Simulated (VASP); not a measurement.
# GaN (P6_3mc) in VASP: single point with PBE

Aim: the single point of GaN with PBE.

Everything below comes from runs of VASP 6.6.1. Logs are shortened: lines on timing, memory, paths and dates and some standing lists are left out, and cuts for length are marked.

### 1 The cell of the first run

The structure is hexagonal, space group P6_3mc (No. 186). The conventional cell has a = 3.218 Å, b = 3.218 Å, c = 5.243 Å, α = 90.00°, β = 90.00°, γ = 120.00°. Ga (site symmetry 3m) has 4 N at 1.97 to 1.98 Å within 2.6 Å. Within 2.6 Å of N (site symmetry 3m) lie 4 Ga at 1.97 to 1.98 Å.

### 2 Single point, PBE

INCAR

```
ALGO = Normal ; EDIFF = 1E-6
ENCUT = 600 ; GGA = PE
GGA_COMPAT = F ; ISIF = 2
ISMEAR = 0 ; LASPH = T
LCHARG = F ; LREAL = F
LWAVE = F ; NBANDS = 26
NELM = 120 ; PREC = Accurate
SIGMA = 0.01
```

KPOINTS

```
k-points
0
Gamma
  6 6 4
```

POSCAR

```
GaN
1.0
    3.2183706412      0.0000000000      0.0000000000
   -1.6091853206      2.7871907341      0.0000000000
    0.0000000000      0.0000000000      5.2431682646
Ga N
2 2
Direct
    0.6666666667      0.3333333333      0.4991345707
    0.3333333333      0.6666666667      0.9991345707
    0.6666666667      0.3333333333      0.8758654293
    0.3333333333      0.6666666667      0.3758654293
```

Potentials or basis: VASP PAW PBE potentials, release 64 (Ga_d, N).

On the command line:

```
> cat potpaw_PBE.64/Ga_d/POTCAR potpaw_PBE.64/N/POTCAR > POTCAR
> mpirun -np 1 vasp_std > vasp.out
```

OUTCAR:

```text
EDIFF = 1E-6
   ENCUT = 600
   GGA = PE
   ISIF = 2
   ISMEAR = 0
   LASPH = T
   LREAL = F
   NELM = 120
   PREC = Accurate

 ion  position               nearest neighbor table
   1  0.667  0.333  0.499-   4 1.97   4 1.97   4 1.97   3 1.98
   2  0.333  0.667  0.999-   3 1.97   3 1.97   3 1.97   4 1.98
   3  0.667  0.333  0.876-   2 1.97   2 1.97   2 1.97   1 1.98
   4  0.333  0.667  0.376-   1 1.97   1 1.97   1 1.97   2 1.98

  LATTYP: Found a hexagonal cell.
 ALAT       =     3.2183706412
 C/A-ratio  =     1.6291374889

  Lattice vectors:

 A1 = (   3.2183706412,   0.0000000000,   0.0000000000)
 A2 = (  -1.6091853206,   2.7871907341,   0.0000000000)
 A3 = (   0.0000000000,   0.0000000000,   5.2431682646)

Analysis of symmetry for initial positions (statically):
=====================================================================
 Subroutine PRICEL returns:
 Original cell was already a primitive cell.

 Routine SETGRP: Setting up the symmetry group for a
 hexagonal supercell.

 Subroutine GETGRP returns: Found 12 space group operations
 (whereof  6 operations were pure point group operations)
 out of a pool of 24 trial point group operations.

The static configuration has the point symmetry C_3v.
 The point group associated with its full space group is C_6v.

Analysis of symmetry for dynamics (positions and initial velocities):
=====================================================================
 Subroutine PRICEL returns:
 Original cell was already a primitive cell.

 Routine SETGRP: Setting up the symmetry group for a
 hexagonal supercell.

 Subroutine GETGRP returns: Found 12 space group operations
 (whereof  6 operations were pure point group operations)
 out of a pool of 24 trial point group operations.

The dynamic configuration has the point symmetry C_3v.
 The point group associated with its full space group is C_6v.

 Subroutine INISYM returns: Found 12 space group operations
 (whereof  6 operations are pure point group operations),
 and found     1 'primitive' translations

----------------------------------------------------------------------------------------

                                     Primitive cell

  volume of cell :      47.0323

  direct lattice vectors                    reciprocal lattice vectors
     3.218370641  0.000000000  0.000000000     0.310716232  0.179392100  0.000000000
    -1.609185321  2.787190734  0.000000000     0.000000000  0.358784201  0.000000000
     0.000000000  0.000000000  5.243168265     0.000000000  0.000000000  0.190724377

  length of vectors
     3.218370641  3.218370641  5.243168265     0.358784201  0.358784201  0.190724377

  position of ions in fractional coordinates (direct lattice)
     0.666666667  0.333333333  0.499134571
     0.333333333  0.666666667  0.999134571
     0.666666667  0.333333333  0.875865429
     0.333333333  0.666666667  0.375865429

  ion indices of the primitive-cell ions
   primitive index   ion index
                 1           1
                 2           2
                 3           3
                 4           4

----------------------------------------------------------------------------------------

 KPOINTS: k-points

Automatic generation of k-mesh.
 Grid dimensions read from file:
 generate k-points for:    6    6    4

 Generating k-lattice:

  Cartesian coordinates                     Fractional coordinates (reciprocal lattice)
     0.051786039  0.029898683  0.000000000     0.166666667 -0.000000000  0.000000000
     0.000000000  0.059797367  0.000000000     0.000000000  0.166666667  0.000000000
     0.000000000  0.000000000  0.047681094     0.000000000  0.000000000  0.250000000

  Length of vectors
     0.059797367  0.059797367  0.047681094

  Shift w.r.t. Gamma in fractional coordinates (k-lattice)
     0.000000000  0.000000000  0.000000000

 Subroutine IBZKPT returns following result:
 ===========================================

 Found     21 irreducible k-points:

 Following reciprocal coordinates:
            Coordinates               Weight
  0.000000  0.000000  0.000000      1.000000
  0.166667 -0.000000  0.000000      6.000000
  0.333333  0.000000  0.000000      6.000000
  0.500000  0.000000  0.000000      3.000000
  0.166667  0.166667  0.000000      6.000000
  0.333333  0.166667  0.000000     12.000000
[... 13 lines left out ...]
  0.333333  0.166667  0.500000     12.000000
  0.333333  0.333333  0.500000      2.000000
   k-points           NKPTS =     21   k-points in BZ     NKDIM =     21   number of bands    NBANDS=     26
   number of dos      NEDOS =    301   number of ions     NIONS =      4
   total plane-waves  NPLWV =  32928
   dimension x,y,z NGX =    28 NGY =   28 NGZ =   42
   dimension x,y,z NGXF=    56 NGYF=   56 NGZF=   84
   ions per type =               2   2
   NGX,Y,Z   is equivalent  to a cutoff of  14.46, 14.46, 13.32 a.u.
   NGXF,Y,Z  is equivalent  to a cutoff of  28.93, 28.93, 26.63 a.u.
 SYSTEM =  unknown system
   PREC   = accura    normal or accurate (medium, high low for compatibility)
   ISTART =      0    job   : 0-new  1-cont  2-samecut
   ICHARG =      2    charge: 1-file 2-atom 10-const
   ISPIN  =      1    spin polarized calculation?
   LNONCOLLINEAR =      F non collinear calculations
   LSORBIT =      F    spin-orbit coupling
   LASPH  =      T    aspherical Exc in radial PAW
   ENCUT  =  600.0 eV  44.10 Ry    6.64 a.u.   6.43  6.43 10.47*2*pi/ulx,y,z
   NELM   =    120;   NELMIN=  2; NELMDL= -5     # of ELM steps
   EDIFF  = 0.1E-05   stopping-criterion for ELM
   LREAL  =      F    real-space projection
   EDIFFG = 0.1E-04   stopping-criterion for IOM
   NSW    =      0    number of steps for IOM
   IBRION =     -1    ionic relax: 0-MD 1-quasi-New 2-CG
   NFREE  =      0    steps in history (QN), initial steepest desc. (CG)
   ISIF   =      2    stress and relaxation
   ISYM   =      2    0-nonsym 1-usesym 2-fastsym
   POTIM  = 0.5000    time-step for ionic-motion
   TEBEG  =    0.0;   TEEND  =   0.0 temperature during run
   PSTRESS=    0.0 pullay stress
   NELECT =      36.0000    total number of electrons
   NUPDOWN=      -1.0000    fix difference up-down
   EMIN   =  10.00;   EMAX   =-10.00  energy-range for DOS
   EFERMI =   0.00;   METHOD = LEGACY
   ISMEAR =     0;   SIGMA  =   0.01  broadening in eV -4-tet -1-fermi 0-gaus
   EFERMI_NEDOS =   21; number of points for ismear=-14 and -15
   IALGO  =     38    algorithm
   IMIX   =      4    mixing-type and parameters
     AMIX     =   0.40;   BMIX     =  1.00
     AMIX_MAG =   1.60;   BMIX_MAG =  1.00
  volume/ion in A,a.u.               =      11.76        79.35
  Fermi-wavevector in a.u.,A,eV,Ry     =   1.497534  2.829930 30.512553  2.242609
  Thomas-Fermi vector in A             =   2.609410
   LORBIT       =      0    0 simple, 1 ext, 2 COOP (PROOUT), +10 PAW based schemes
   GGA     = PE    functional components
   LHFCALC =     F    Hartree Fock is set to
   AEXX    =    0.0000 exact exchange contribution
   IVDW    =     0    specifies the selected vdW correction
   LEPSILON=     F    determine dielectric tensor
   LRPA    =     F    only Hartree local field effects (RPA)
 non-spin polarized calculation
 Gauss-broadening in eV      SIGMA  =   0.01
  energy-cutoff  :      600.00
  volume of cell :       47.03
 maximum number of plane-waves:      1587
 NGX is ok and might be reduce to    28

 number of electron      36.0000002 magnetization

 Free energy of the ion-electron system (eV)
  ---------------------------------------------------
  ext. energy  EPLUGINS =         0.00000000
  ---------------------------------------------------
  free energy    TOTEN  =       -24.32610205 eV

  energy without entropy =      -24.32610205  energy(sigma->0) =      -24.32610205

 E-fermi :   5.0702     XC(G=0): -11.5144

 val. band max:        5.0113947136   @ k =   0.0000   0.0000   0.0000
 cond. band min:       6.7262697389   @ k =   0.0000   0.0000   0.0000
 fundamental gap:      1.7148750253
 Fermi energy:         5.0702496533

 k-point     1 :       0.0000    0.0000    0.0000
  band No.  band energies     occupation
      1     -10.7253      2.00000
      2      -9.9025      2.00000
      3      -8.4122      2.00000
      4      -8.3977      2.00000
      5      -8.3977      2.00000
      6      -8.3419      2.00000
[... 18 lines left out ...]
     25      16.4971      0.00000
     26      16.4971      0.00000

 k-point     2 :       0.1667   -0.0000    0.0000
  band No.  band energies     occupation
      1     -10.4872      2.00000
      2      -9.8485      2.00000
      3      -8.3840      2.00000
      4      -8.3659      2.00000
      5      -8.3205      2.00000
      6      -8.2950      2.00000
[... 18 lines left out ...]
     25      16.1667      0.00000
     26      16.9989      0.00000

 k-point     3 :       0.3333    0.0000    0.0000
  band No.  band energies     occupation
      1     -10.0653      2.00000
      2      -9.7769      2.00000
      3      -8.3486      2.00000
      4      -8.3323      2.00000
      5      -8.2552      2.00000
      6      -8.2037      2.00000
[... 18 lines left out ...]
     25      16.4617      0.00000
     26      18.0253      0.00000

 k-point     4 :       0.5000    0.0000    0.0000
  band No.  band energies     occupation
      1      -9.9096      2.00000
      2      -9.7576      2.00000
      3      -8.3505      2.00000
      4      -8.3302      2.00000
      5      -8.2411      2.00000
      6      -8.2021      2.00000
[... 18 lines left out ...]
     25      17.2894      0.00000
     26      18.0254      0.00000

 k-point     5 :       0.1667    0.1667    0.0000
  band No.  band energies     occupation
      1     -10.1580      2.00000
      2      -9.7905      2.00000
      3      -8.3538      2.00000
      4      -8.3330      2.00000
      5      -8.2710      2.00000
      6      -8.2465      2.00000
[... 18 lines left out ...]
     25      15.8397      0.00000
     26      18.0516      0.00000

 k-point     6 :       0.3333    0.1667    0.0000
  band No.  band energies     occupation
      1      -9.8982      2.00000
      2      -9.7617      2.00000
      3      -8.3717      2.00000
      4      -8.2970      2.00000
      5      -8.2158      2.00000
      6      -8.2024      2.00000
[... 340 lines left out ...]
 k-point    18 :       0.5000    0.0000    0.5000
  band No.  band energies     occupation
      1      -9.7862      2.00000
      2      -9.7862      2.00000
      3      -8.3513      2.00000
      4      -8.3513      2.00000
      5      -8.2410      2.00000
      6      -8.2410      2.00000
[... 18 lines left out ...]
     25      17.0160      0.00000
     26      17.0160      0.00000

 k-point    19 :       0.1667    0.1667    0.5000
  band No.  band energies     occupation
      1      -9.8956      2.00000
      2      -9.8956      2.00000
      3      -8.3190      2.00000
      4      -8.3190      2.00000
      5      -8.2949      2.00000
      6      -8.2949      2.00000
[... 18 lines left out ...]
     25      16.5712      0.00000
     26      16.5712      0.00000

 k-point    20 :       0.3333    0.1667    0.5000
  band No.  band energies     occupation
      1      -9.7810      2.00000
      2      -9.7810      2.00000
      3      -8.3196      2.00000
      4      -8.3196      2.00000
      5      -8.2594      2.00000
      6      -8.2594      2.00000
[... 18 lines left out ...]
     25      17.2277      0.00000
     26      17.2277      0.00000

 k-point    21 :       0.3333    0.3333    0.5000
  band No.  band energies     occupation
      1      -9.7495      2.00000
      2      -9.7495      2.00000
      3      -8.2866      2.00000
      4      -8.2866      2.00000
      5      -8.2731      2.00000
      6      -8.2731      2.00000
[... 18 lines left out ...]
     25      18.8186      0.00000
     26      18.8590      0.00000

------------------------ aborting loop because EDIFF is reached ----------------------------------------

  FORCE on cell =-STRESS in cart. coord.  units (eV):
  Direction    XX          YY          ZZ          XY          YZ          ZX
  --------------------------------------------------------------------------------------
  -------------------------------------------------------------------------------------
  Total       -0.0025706     -0.0025706     -0.0123503      0.0000000      0.0000000      0.0000000
  in kB       -0.0875688     -0.0875688     -0.4207180      0.0000000      0.0000000      0.0000000
  external PRESSURE =      -0.1986186 kB  Pullay stress =       0.0000000 kB

 VOLUME and BASIS-vectors are now :
 -----------------------------------------------------------------------------
  energy-cutoff  :      600.00
  volume of cell :       47.03
      direct lattice vectors                 reciprocal lattice vectors
     3.218370641  0.000000000  0.000000000     0.310716232  0.179392100  0.000000000
    -1.609185321  2.787190734  0.000000000     0.000000000  0.358784201  0.000000000
     0.000000000  0.000000000  5.243168265     0.000000000  0.000000000  0.190724377

 POSITION                                       TOTAL-FORCE (eV/Angst)
 -----------------------------------------------------------------------------------
      1.60919      0.92906      2.61705        -0.000000      0.000000      0.000219
     -0.00000      1.85813      5.23863         0.000000      0.000000      0.000219
      1.60919      0.92906      4.59231         0.000000     -0.000000     -0.000219
     -0.00000      1.85813      1.97073        -0.000000      0.000000     -0.000219
 -----------------------------------------------------------------------------------
    total drift:                                0.000000      0.000001      0.000192

  FREE ENERGIE OF THE ION-ELECTRON SYSTEM (eV)
  ---------------------------------------------------
  free  energy   TOTEN  =       -24.3261020460 eV

  energy  without entropy=      -24.3261020460  energy(sigma->0) =      -24.32610205
```

Wall time 44 s (1 thread of Intel Xeon 8481C, shared host); peak memory 0.18 GiB.

Results:

```yaml
Free_energy: -24.3261 eV
Pressure: 0.0 GPa
Band_gap_on_the_k_mesh: 1.71 eV
```

Levels at points of the mesh, in eV from the valence-band top:
| k point | band 15 | band 16 | band 17 | band 18 | band 19 | band 20 | band 21 | band 22 |
| --- | --- | --- | --- | --- | --- | --- | --- | --- |
| (0.00, 0.00, 0.00) | -1.00 | -0.04 | 0.00 | 0.00 | 1.71 | 4.06 | 9.02 | 9.73 |
| (0.50, 0.00, 0.00) | -4.07 | -2.64 | -2.12 | -0.96 | 4.98 | 5.37 | 5.98 | 8.35 |
| (0.00, 0.00, 0.50) | -0.51 | -0.51 | -0.51 | -0.51 | 4.06 | 4.06 | 8.31 | 8.31 |
| (0.50, 0.00, 0.50) | -1.87 | -1.87 | -1.83 | -1.83 | 4.31 | 4.31 | 7.57 | 7.57 |
